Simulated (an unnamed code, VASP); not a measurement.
Two plane-wave programs on BP

Contents of POSCAR:

```
BP
1.0
    0.0000000000      2.2453534529      2.2453534529
    2.2453534529      0.0000000000      2.2453534529
    2.2453534529      2.2453534529      0.0000000000
B P
1 1
Direct
    0.0000000000      0.0000000000      0.0000000000
    0.2500000000      0.2500000000      0.2500000000
```

File INCAR.step1:

```
SYSTEM = BP
ALGO = Normal
EDIFF = 1E-5
ENCUT = 550
GGA = PE
GGA_COMPAT = .False.
ISMEAR = 0
LASPH = .True.
LCHARG = .False.
LREAL = .False.
LWAVE = .True.
NBANDS = 11
NELM = 120
PREC = Accurate
SIGMA = 0.02
```

The input INCAR.step2:

```
SYSTEM = BP
ALGO = Normal
EDIFF = 1E-6
ENCUT = 550
GGA_COMPAT = .False.
ISIF = 2
ISMEAR = 0
ISTART = 1
LASPH = .True.
LCHARG = .False.
LMIXTAU = .True.
LREAL = .False.
LWAVE = .False.
METAGGA = R2SCAN
NBANDS = 11
NELM = 120
PREC = Accurate
SIGMA = 0.02
```

The input KPOINTS:

```
k-points
0
Gamma
  10 10 10
  0 0 0
```

Input for the unnamed code:

```yaml
crystal:
  lattice:
    - [0.0, 2.2453534529, 2.2453534529]
    - [2.2453534529, 0.0, 2.2453534529]
    - [2.2453534529, 2.2453534529, 0.0]
  atoms:
    - { symbol: B, position: [0.0, 0.0, 0.0] }
    - { symbol: P, position: [0.25, 0.25, 0.25] }
basis:
  ecutwfc: 500
kpoints:
  mp_grid: { grid: [10, 10, 10] }
hamiltonian:
  xc: r2scan
scf:
  occupations: { method: gaussian, width: 0.02 }
output:
  forces: true
  stress: true
  eigenvalues: true
```

Alike in both runs: task single point; functional r2SCAN; k mesh 10 × 10 × 10; occupations gaussian, width 0.02 eV; no spin polarisation.

|  | VASP | unnamed code |
| --- | --- | --- |
| version | VASP 6.6.1 | unnamed code |
| potentials or method | VASP PAW PBE potentials, release 64 (B, P) | scalar-relativistic, plane waves, PAW |
| plane-wave cutoff (eV) | 550 | 500 |
| valence electrons in the cell | 8 | 8 |

The unnamed code gave:

* gap on the k mesh at the Fermi level (eV): 1.37
* least direct gap on the mesh (eV): 3.65
* pressure (GPa): 5.5

Task: Which values does VASP return?

Result: gap on the k mesh at the Fermi level (eV): 1.40; least direct gap on the mesh (eV): 3.69; pressure (GPa): 4.9.

VASP's potentials were made for PBE, not for r2SCAN.

Run times:

- unnamed code: 1.5 s of wall time on 1 thread of an Intel Xeon at 2.3 GHz, started by `dft run input.yaml --threads 1 --pin off --max-ram 3072MiB --backend cpu --events-out ev --progress --plain --runs-dir out`.

Each time is that of a single run on a shared host, so it is rough. A run may also have computed things that aren't shown. The unnamed code was a development build. These times show the scale of the cost.
